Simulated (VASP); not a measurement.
Mg3ZrN2, 6 atoms in the cell. The structure is hexagonal, space group P-6m2 (No. 187). Conventional cell: a = 5.112 Å, b = 5.112 Å, c = 6.091 Å, α = 90.00°, β = 90.00°, γ = 120.00°. Within 3.9 Å of Mg (site symmetry -6m2) lie 3 Zr at 2.95 Å and 6 Mg at 3.20 Å. Within 2.5 Å of Mg (site symmetry 3m) lie 1 N at 1.82 Å and 1 Mg at 2.46 Å. Zr (site symmetry -6m2) has 9 Mg at 2.95 to 3.20 Å and 2 N at 3.05 Å within 3.9 Å. Within 2.4 Å of N (site symmetry -6m2) lie 2 Mg at 1.82 Å. Within 3.9 Å of N (site symmetry -6m2) lie 3 N at 2.95 Å and 2 Zr at 3.05 Å and 6 Mg at 3.47 Å. The cell was generated, and may not be a known phase.

- Program: VASP 6.6.1
- Task: single point
- Functional: PBE
- Potentials or basis: VASP PAW PBE potentials, release 64 (Mg, Zr_sv, N)
- Cutoff: 600 eV
- k mesh: 4 × 4 × 3
- Occupations: gaussian, width 0.2 eV
- Spin: no spin polarisation
- Dipole correction: no
- Further INCAR settings: ALGO = Normal; EDIFF = 1e-06; NBANDS = 23

Potentials or basis: VASP PAW PBE potentials, release 64 (Mg, Zr_sv, N).

Launch:

```bash
$ cat potpaw_PBE.64/Mg/POTCAR potpaw_PBE.64/Zr_sv/POTCAR potpaw_PBE.64/N/POTCAR > POTCAR
$ mpirun -np 1 vasp_std > vasp.out
```

Hardware: 1 thread of Intel(R) Xeon(R) Processor (Emerald Rapids), with other jobs on the host.

**Question.** Estimate the wall time of this run.

**Answer.** Wall time 59 s on 1 thread of Intel(R) Xeon(R) Processor (Emerald Rapids) (shared host), peak memory 0.29 GiB. Counts: scf iterations 20, k points 8.
